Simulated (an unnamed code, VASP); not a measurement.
**TaN in VASP and in the unnamed code**

INCAR

```
  PREC = Accurate
  ENCUT = 700
  EDIFF = 1E-6
  ISMEAR = 0
  SIGMA = 0.15
  LREAL = F
  LASPH = T
  NELM = 120
  ALGO = Normal
  ISIF = 2
  LWAVE = F
  LCHARG = F
  GGA = PS
  NBANDS = 16
  GGA_COMPAT = F
```

KPOINTS

```
regular mesh
0
Gamma
  20 20 20
```

File POSCAR:

```
TaN
1.0
    0.2714897500      2.3117433824      2.3117433824
    2.3117433824      0.2714897500      2.3117433824
    2.3117433824      2.3117433824      0.2714897500
Ta N
1 1
Direct
    0.5000000000      0.5000000000      0.5000000000
    0.0000000000      0.0000000000      0.0000000000
```

Input for the unnamed code:

```yaml
crystal:
  lattice:
    - [0.27148975, 2.3117433824, 2.3117433824]
    - [2.3117433824, 0.27148975, 2.3117433824]
    - [2.3117433824, 2.3117433824, 0.27148975]
  atoms:
    - { symbol: Ta, position: [0.5, 0.5, 0.5] }
    - { symbol: "N", position: [0.0, 0.0, 0.0] }
basis:
  ecutwfc: 520.0
kpoints:
  mp_grid: { grid: [20, 20, 20] }
hamiltonian:
  xc: pbesol
  pseudopotentials: { kind: paw, paw: { folder: soft_1 } }
scf:
  occupations: { method: gaussian, width: 0.15 }
output:
  forces: true
  stress: true
  eigenvalues: true
```

Alike in both runs: task single point; functional PBEsol; k mesh 20 × 20 × 20; occupations gaussian, width 0.15 eV; no spin polarisation.

|  | VASP | unnamed code |
| --- | --- | --- |
| version | VASP 6.6.1 | unnamed code |
| potentials or method | VASP PAW PBE potentials, release 64 (Ta_sv_GW, N) | scalar-relativistic, plane waves, PAW |
| plane-wave cutoff (eV) | 700 | 520 |
| valence electrons in the cell | 18 | 18 |

The unnamed code gave:

| Item | Value |
| --- | --- |
| gap on the k mesh at the Fermi level (eV) | none |
| pressure (GPa) | 11.6 |
| traceless stress, the component that is largest in VASP (GPa) | -6.90 |

Which values does VASP return?

gap on the k mesh at the Fermi level (eV): none; pressure (GPa): 12.0; traceless stress, the component that is largest in VASP (GPa): -6.80.

VASP's potentials were made for PBE, not for PBEsol, and the unnamed code warns of the same on its side. A gap of «none» marks a metal or a gap that the smearing closes. With one functional, cell and mesh, what is left measures potentials, basis and numerics.

Neither program's run includes spin-orbit coupling.

Run times:

|  | VASP | unnamed code |
| --- | --- | --- |
| wall time | not given | 5.5 s |
| run on | 1 core | 1 thread |
| processor | Intel Xeon Platinum 8259CL (Skylake/Cascade Lake) | AMD EPYC 9R45 (Zen 5) |
| launch command | `mpirun -np 1 vasp_std > vasp.out` | `dft run input.yaml --threads 1 --pin off --max-ram 2048MiB --backend cpu --events-out ev --progress --plain --runs-dir out` |

Each time is that of a single run on a host shared with other jobs, which can slow it. A time includes anything else that the run computed. The unnamed code was a development build.
